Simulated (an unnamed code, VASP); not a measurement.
One calculation of ZnSe, two programs

```
Zn Se
1.0
    -0.02834    2.81963    2.81963
     2.81963   -0.02834    2.81963
     2.81963    2.81963   -0.02834
Zn Se
1 1
Cartesian
  0.0000 0.0000 0.0000
  1.4027 1.4027 1.4027
```

Alike in both runs: task single point; functional LDA; k mesh 6 × 6 × 6; occupations gaussian, width 0.02 eV; no spin polarisation.

|  | VASP | unnamed code |
| --- | --- | --- |
| version | VASP 6.6.1 | unnamed code |
| potentials or method | VASP PAW LDA potentials, release 64 (Zn, Se), cutoff 500 eV | plane waves, PAW |
| valence electrons in the cell | 18 | 28 |

The unnamed code gave:

```
pressure (GPa)                                                : -3.3
traceless stress, the component that is largest in VASP (GPa) : 0.55
```

Task: What did VASP give for the same quantities?

Result: Pressure (GPa): -3.0; traceless stress, the component that is largest in VASP (GPa): 0.56.

LDA's correlation is that of Perdew and Zunger in VASP and of Perdew and Wang (1992) in the unnamed code. VASP's potentials hold 18 valence electrons a cell and the unnamed code's 28, so a difference there can come from the potentials and not from the codes.
